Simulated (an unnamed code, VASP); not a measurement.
**TaN in VASP and in the unnamed code**

```
CELL_PARAMETERS angstrom
5.11492 0.00000 0.00000
-2.55746 4.42965 0.00000
0.00000 0.00000 2.86870
ATOMIC_POSITIONS crystal
Ta 0.00000 0.00000 0.00000
Ta 0.33333 0.66667 0.50000
Ta 0.66667 0.33333 0.50000
N 0.50000 0.00000 0.00000
N 0.50000 0.50000 0.00000
N 0.00000 0.50000 0.00000
```

Change from the starting cell: volume scaled by 0.96, crystal datasets.

Alike in both runs: task electric field gradients; functional PBE; k mesh 5 × 5 × 8; occupations fermi-dirac, width 0.03 eV; no spin polarisation.

```csv
,VASP,unnamed code
version,VASP 6.6.1,unnamed code
potentials or method,"VASP PAW PBE potentials, release 64 (Ta_pv, N), cutoff 520 eV","all-electron PAW with datasets made for the crystal, scalar-relativistic"
```

The unnamed code gave:

- pressure (GPa): 25.5
- traceless stress, the component that is largest in VASP (GPa): 4.18
- size of Vzz on the site where it differs most (V/Å²): 468.2

Problem. Estimate VASP's values.

Solution. Pressure (GPa): 26.7; traceless stress, the component that is largest in VASP (GPa): 4.52; size of Vzz on the site where it differs most (V/Å²): 346.6.

The unnamed code ran all-electron here, and VASP with PAW potentials.

Neither program's run includes spin-orbit coupling.

Run times:

- unnamed code: 21 s of wall time on 2 threads of an Arm Neoverse V2, started by `dft run input.yaml --threads 2 --pin off --max-ram 6144MiB --backend cpu --events-out ev --progress --plain --runs-dir out`.

Each run was timed once on a host shared with other jobs, which can slow it. A run may also have computed things that aren't shown. The unnamed code was a development build. These times show the scale of the cost.
